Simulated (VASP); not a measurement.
Input of a VASP 6.6.1 run:

The input INCAR:

```
ALGO     = Normal         # electronic algorithm
EDIFF    = 1E-6           # SCF threshold, eV
ENCUT    = 500            # plane-wave cutoff, eV
GGA      = PE             # functional
GGA_COMPAT= False        
ISIF     = 2              # what is computed and relaxed
ISMEAR   = 0              # smearing method
LASPH    = True           # aspherical terms in the spheres
LCHARG   = True           # write CHGCAR
LELF     = True           # ELF
LREAL    = False          # projectors in reciprocal space
LVHAR    = True         
LWAVE    = False          # write WAVECAR
NBANDS   = 58             # bands
NELM     = 120            # most SCF steps
PREC     = Accurate       # precision mode
SIGMA    = 0.1            # smearing width, eV
```

File KPOINTS:

```
k-points
0
Gamma
  6 6 6
```

Contents of POSCAR:

```
Pb3Se
1.0
    3.7077567692      2.1406743688      5.3703165570
   -3.7077567692      2.1406743688      5.3703165570
    0.0000000000     -4.2813487376      5.3703165570
Pb Se
6 2
Direct
    0.0217584681      0.4782415319      0.7500000000
    0.7500000000      0.0217584681      0.4782415319
    0.4782415319      0.7500000000      0.0217584681
    0.9782415319      0.5217584681      0.2500000000
    0.2500000000      0.9782415319      0.5217584681
    0.5217584681      0.2500000000      0.9782415319
    0.5000000000      0.5000000000      0.5000000000
    0.0000000000      0.0000000000      0.0000000000
```

Potentials or basis: VASP PAW PBE potentials, release 64 (Pb_d, Se).

The run is started by

```console
$ cat potpaw_PBE.64/Pb_d/POTCAR potpaw_PBE.64/Se/POTCAR > POTCAR
$ mpirun -np 1 vasp_std > vasp.out
```

(1) Predict the pressure.

(2) Predict the band gap on the k mesh.

## Answers

(1) 0.0 GPa.

(2) zero (bands 48 and 49 overlap by 0.85 eV).

Caveat: spin-orbit coupling is left out, which moves the levels of the heavy elements.

Timing: the PBE single point behind this (8 atoms in its input) took 8.7 min on one MPI rank of virtual AMD Turin. The host was shared with other jobs.
